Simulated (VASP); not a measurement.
# LiCl (Fm-3m) in VASP: a series of runs

LiCl is run at these levels: LDA; tasks: relaxation of cell and atoms, single point.

Program: VASP 6.6.1. These are calculated values, not measurements. Logs are shortened: lines on timing, memory, paths and dates and some standing lists are left out, and cuts for length are marked.

## 1. The cell of the first run

It takes space group Fm-3m (No. 225, cubic). The conventional cell has a = 5.130 Å, b = 5.130 Å, c = 5.130 Å, α = 90.00°, β = 90.00°, γ = 90.00°. Li (site symmetry m-3m) has 6 Cl at 2.56 Å within 3.4 Å. Cl (site symmetry m-3m) has 6 Li at 2.56 Å within 3.4 Å.

## 2. Relaxation of cell and atoms, LDA

The input, INCAR:

```
SYSTEM = LiCl
ALGO = Normal ; EDIFF = 1E-7
EDIFFG = -0.002 ; ENCUT = 750
GGA = CA ; GGA_COMPAT = .FALSE.
IBRION = 2 ; ISIF = 3
ISMEAR = -1 ; LASPH = .TRUE.
LCHARG = .FALSE. ; LREAL = .FALSE.
LWAVE = .FALSE. ; NELM = 120
NELMIN = 4 ; NSW = 100
PREC = Accurate ; SIGMA = 0.1
```

The input, KPOINTS:

```
k-points
0
G
  12 12 12
  0 0 0
```

The input, POSCAR:

```
LiCl
1.0
    0.0000000000      2.5647700000      2.5647700000
    2.5647700000      0.0000000000      2.5647700000
    2.5647700000      2.5647700000      0.0000000000
Li Cl
1 1
Direct
    0.0000000000      0.0000000000      0.0000000000
    0.5000000000      0.5000000000      0.5000000000
```

Potentials or basis: VASP PAW LDA potentials, release 64 (Li_sv, Cl).

The run is started by

```sh
> cat potpaw_LDA.64/Li_sv/POTCAR potpaw_LDA.64/Cl/POTCAR > POTCAR
> mpirun -np 1 vasp_std > vasp.out
```

OUTCAR:

```text
SYSTEM = LiCl
   EDIFF = 1E-7
   EDIFFG = -0.002
   ENCUT = 750
   GGA = CA
   IBRION = 2
   ISIF = 3
   ISMEAR = -1
   LASPH = .TRUE.
   LREAL = .FALSE.
   NELM = 120
   NELMIN = 4
   NSW = 100
   PREC = Accurate

 ion  position               nearest neighbor table
   1  0.000  0.000  0.000-   2 2.56   2 2.56   2 2.56   2 2.56   2 2.56   2 2.56
   2  0.500  0.500  0.500-   1 2.56   1 2.56   1 2.56   1 2.56   1 2.56   1 2.56

  LATTYP: Found a face centered cubic cell.
 ALAT       =     5.1295400000

  Lattice vectors:

 A1 = (   0.0000000000,   2.5647700000,   2.5647700000)
 A2 = (   2.5647700000,   0.0000000000,   2.5647700000)
 A3 = (   2.5647700000,   2.5647700000,   0.0000000000)

Analysis of symmetry for initial positions (statically):
=====================================================================
 Subroutine PRICEL returns:
 Original cell was already a primitive cell.

 Routine SETGRP: Setting up the symmetry group for a
 face centered cubic supercell.

 Subroutine GETGRP returns: Found 48 space group operations
 (whereof 48 operations were pure point group operations)
 out of a pool of 48 trial point group operations.

The static configuration has the point symmetry O_h .

Analysis of symmetry for dynamics (positions and initial velocities):
=====================================================================
 Subroutine PRICEL returns:
 Original cell was already a primitive cell.

 Routine SETGRP: Setting up the symmetry group for a
 face centered cubic supercell.

 Subroutine GETGRP returns: Found 48 space group operations
 (whereof 48 operations were pure point group operations)
 out of a pool of 48 trial point group operations.

The dynamic configuration has the point symmetry O_h .

 Subroutine INISYM returns: Found 48 space group operations
 (whereof 48 operations are pure point group operations),
 and found     1 'primitive' translations

----------------------------------------------------------------------------------------

                                     Primitive cell

  volume of cell :      33.7423

  direct lattice vectors                    reciprocal lattice vectors
     0.000000000  2.564770000  2.564770000    -0.194949255  0.194949255  0.194949255
     2.564770000  0.000000000  2.564770000     0.194949255 -0.194949255  0.194949255
     2.564770000  2.564770000  0.000000000     0.194949255  0.194949255 -0.194949255

  length of vectors
     3.627132518  3.627132518  3.627132518     0.337662014  0.337662014  0.337662014

  position of ions in fractional coordinates (direct lattice)
     0.000000000  0.000000000  0.000000000
     0.500000000  0.500000000  0.500000000

  ion indices of the primitive-cell ions
   primitive index   ion index
                 1           1
                 2           2

----------------------------------------------------------------------------------------

 KPOINTS: k-points

Automatic generation of k-mesh.
 Grid dimensions read from file:
 generate k-points for:   12   12   12

 Generating k-lattice:

  Cartesian coordinates                     Fractional coordinates (reciprocal lattice)
    -0.016245771  0.016245771  0.016245771     0.083333333  0.000000000  0.000000000
     0.016245771 -0.016245771  0.016245771     0.000000000  0.083333333  0.000000000
     0.016245771  0.016245771 -0.016245771     0.000000000  0.000000000  0.083333333

  Length of vectors
     0.028138501  0.028138501  0.028138501

  Shift w.r.t. Gamma in fractional coordinates (k-lattice)
     0.000000000  0.000000000  0.000000000

 Subroutine IBZKPT returns following result:
 ===========================================

 Found     72 irreducible k-points:

 Following reciprocal coordinates:
            Coordinates               Weight
  0.000000  0.000000  0.000000      1.000000
  0.083333  0.000000  0.000000      8.000000
  0.166667  0.000000  0.000000      8.000000
  0.250000  0.000000  0.000000      8.000000
  0.333333  0.000000  0.000000      8.000000
  0.416667  0.000000  0.000000      8.000000
[... 16 lines left out ...]
  0.500000  0.166667  0.000000     24.000000
 -0.416667  0.166667  0.000000     24.000000
 [... further k-points ...]
   k-points           NKPTS =     72   k-points in BZ     NKDIM =     72   number of bands    NBANDS=      9
   number of dos      NEDOS =    301   number of ions     NIONS =      2
   total plane-waves  NPLWV =  32768
   dimension x,y,z NGX =    32 NGY =   32 NGZ =   32
   dimension x,y,z NGXF=    64 NGYF=   64 NGZF=   64
   ions per type =               1   1
   NGX,Y,Z   is equivalent  to a cutoff of  14.67, 14.67, 14.67 a.u.
   NGXF,Y,Z  is equivalent  to a cutoff of  29.33, 29.33, 29.33 a.u.
 SYSTEM =  LiCl
   PREC   = accura    normal or accurate (medium, high low for compatibility)
   ISTART =      0    job   : 0-new  1-cont  2-samecut
   ICHARG =      2    charge: 1-file 2-atom 10-const
   ISPIN  =      1    spin polarized calculation?
   LNONCOLLINEAR =      F non collinear calculations
   LSORBIT =      F    spin-orbit coupling
   LASPH  =      T    aspherical Exc in radial PAW
   ENCUT  =  750.0 eV  55.12 Ry    7.42 a.u.   8.10  8.10  8.10*2*pi/ulx,y,z
   NELM   =    120;   NELMIN=  4; NELMDL= -5     # of ELM steps
   EDIFF  = 0.1E-06   stopping-criterion for ELM
   LREAL  =      F    real-space projection
   EDIFFG = -.2E-02   stopping-criterion for IOM
   NSW    =    100    number of steps for IOM
   IBRION =      2    ionic relax: 0-MD 1-quasi-New 2-CG
   NFREE  =      1    steps in history (QN), initial steepest desc. (CG)
   ISIF   =      3    stress and relaxation
   ISYM   =      2    0-nonsym 1-usesym 2-fastsym
   POTIM  = 0.5000    time-step for ionic-motion
   TEBEG  =    0.0;   TEEND  =   0.0 temperature during run
   PSTRESS=    0.0 pullay stress
   NELECT =      10.0000    total number of electrons
   NUPDOWN=      -1.0000    fix difference up-down
   EMIN   =  10.00;   EMAX   =-10.00  energy-range for DOS
   EFERMI =   0.00;   METHOD = LEGACY
   ISMEAR =    -1;   SIGMA  =   0.10  broadening in eV -4-tet -1-fermi 0-gaus
   EFERMI_NEDOS =   21; number of points for ismear=-14 and -15
   IALGO  =     38    algorithm
   IMIX   =      4    mixing-type and parameters
     AMIX     =   0.40;   BMIX     =  1.00
     AMIX_MAG =   1.60;   BMIX_MAG =  1.00
  volume/ion in A,a.u.               =      16.87       113.85
  Fermi-wavevector in a.u.,A,eV,Ry     =   1.091482  2.062601 16.209056  1.191332
  Thomas-Fermi vector in A             =   2.227728
   LORBIT       =      0    0 simple, 1 ext, 2 COOP (PROOUT), +10 PAW based schemes
   GGA     = CA    functional components
   LHFCALC =     F    Hartree Fock is set to
   AEXX    =    0.0000 exact exchange contribution
   IVDW    =     0    specifies the selected vdW correction
   LEPSILON=     F    determine dielectric tensor
   LRPA    =     F    only Hartree local field effects (RPA)
 conjugate gradient relaxation of ions
 non-spin polarized calculation
  energy-cutoff  :      750.00
  volume of cell :       33.74
 maximum number of plane-waves:      1592
   NGX = 17   NGY = 17   NGZ = 17

--------------------------------------- Ionic step        1  -------------------------------------------

 number of electron      10.0000002 magnetization

 Free energy of the ion-electron system (eV)
  ---------------------------------------------------
  ext. energy  EPLUGINS =         0.00000000
  ---------------------------------------------------
  free energy    TOTEN  =        -8.05958437 eV

  energy without entropy =       -8.05958437  energy(sigma->0) =       -8.05958437

------------------------ aborting loop because EDIFF is reached ----------------------------------------

  FORCE on cell =-STRESS in cart. coord.  units (eV):
  Direction    XX          YY          ZZ          XY          YZ          ZX
  --------------------------------------------------------------------------------------
  -------------------------------------------------------------------------------------
  Total       -0.6956361     -0.6956361     -0.6956361      0.0000000     -0.0000000      0.0000000
  in kB      -33.0306732    -33.0306732    -33.0306732      0.0000000     -0.0000000      0.0000000
  external PRESSURE =     -33.0306732 kB  Pullay stress =       0.0000000 kB
[... 93 lines left out ...]
  energy  without entropy=       -8.0954566451  energy(sigma->0) =       -8.09545665

--------------------------------------- Ionic step        4  -------------------------------------------

 number of electron       9.9999999 magnetization

 Free energy of the ion-electron system (eV)
  ---------------------------------------------------
  ext. energy  EPLUGINS =         0.00000000
  ---------------------------------------------------
  free energy    TOTEN  =        -8.09553758 eV

  energy without entropy =       -8.09553758  energy(sigma->0) =       -8.09553758

 E-fermi :   3.3858     XC(G=0):  -9.5939

 val. band max:        1.2669433491   @ k =  -0.0833   0.0833   0.0000
 cond. band min:       7.7761550378   @ k =   0.5000   0.0000   0.0000
 fundamental gap:      6.5092116886
 Fermi energy:         3.3858037769

 k-point     1 :       0.0000    0.0000    0.0000
  band No.  band energies     occupation
      1     -41.0680      2.00000
      2     -12.4493      2.00000
      3       1.2605      2.00000
      4       1.2605      2.00000
      5       1.2605      2.00000
      6       7.8772      0.00000
      7      13.0753      0.00000
      8      13.0753      0.00000
      9      13.0753      0.00000
[... 265 lines left out ...]
 k-point    24 :      -0.4167    0.1667    0.0000
  band No.  band energies     occupation
      1     -41.0620      2.00000
      2     -11.6229      2.00000
      3      -1.8617      2.00000
      4       0.0152      2.00000
      5       0.7719      2.00000
      6       8.7884      0.00000
      7      10.6735      0.00000
      8      11.1441      0.00000
      9      13.9295      0.00000

 [... further k-points ...]

------------------------ aborting loop because EDIFF is reached ----------------------------------------

  FORCE on cell =-STRESS in cart. coord.  units (eV):
  Direction    XX          YY          ZZ          XY          YZ          ZX
  --------------------------------------------------------------------------------------
  -------------------------------------------------------------------------------------
  Total        0.0027357      0.0027357      0.0027357     -0.0000000     -0.0000000      0.0000000
  in kB        0.1435151      0.1435151      0.1435151     -0.0000000     -0.0000000      0.0000000
  external PRESSURE =       0.1435151 kB  Pullay stress =       0.0000000 kB
[... 17 lines left out ...]
  FREE ENERGIE OF THE ION-ELECTRON SYSTEM (eV)
  ---------------------------------------------------
  free  energy   TOTEN  =        -8.0955375826 eV

  energy  without entropy=       -8.0955375824  energy(sigma->0) =       -8.09553758

 reached required accuracy - stopping structural energy minimisation
```

Run time: 72 s. Hardware: 1 thread of AMD EPYC (Zen 3), shared host; peak memory 0.15 GiB.

Results:

```yaml
Free_energy: -8.0955 eV
Relaxed_volume: 15.27 Å³/atom
Relaxed_cell: a = 3.509 Å, b = 3.509 Å, c = 3.509 Å, α = 60.00°, β = 60.00°, γ = 60.00°
Space_group_after_relaxing_to_0.1_Å: Fm-3m (No. 225)
Energy_gained_by_relaxing: 18.0 meV/atom
Ionic_steps: 4
Pressure_after_relaxing: 0.0 GPa
Band_gap_on_the_k_mesh: 6.51 eV (least direct gap 6.62 eV)
```

The path:
| step | energy change (eV) | largest force (eV/Å) | pressure (GPa) | volume (Å³) |
| --- | --- | --- | --- | --- |
| 1 | 0.0000 | 0.0000 | -3.30 | 33.74 |
| 2 | -0.0270 | 0.0000 | -1.80 | 32.07 |
| 3 | -0.0359 | 0.0000 | -0.19 | 30.69 |
| 4 | -0.0360 | 0.0000 | 0.01 | 30.54 |

Final structure:
```
Li Cl
1.0
     0.00000    2.48095    2.48095
     2.48095    0.00000    2.48095
     2.48095    2.48095    0.00000
Li Cl
1 1
Direct
  0.00000 0.00000 0.00000
  0.50000 0.50000 0.50000
```

Levels at points of the mesh, in eV from the valence-band top:
```
           k point  band 3  band 4  band 5  band 6  band 7  band 8
(0.00, 0.00, 0.00)   -0.01   -0.01   -0.01    6.61   11.81   11.81
(0.50, 0.00, 0.00)   -3.33   -0.31   -0.31    6.51    9.23    9.23
(0.50, 0.50, 0.00)   -3.49   -1.35   -1.35    7.83    7.84   12.97
```

A k mesh can miss the band edges. Zero-point motion and thermal expansion aren't in these numbers.

(Continued in part 2 of 2.)
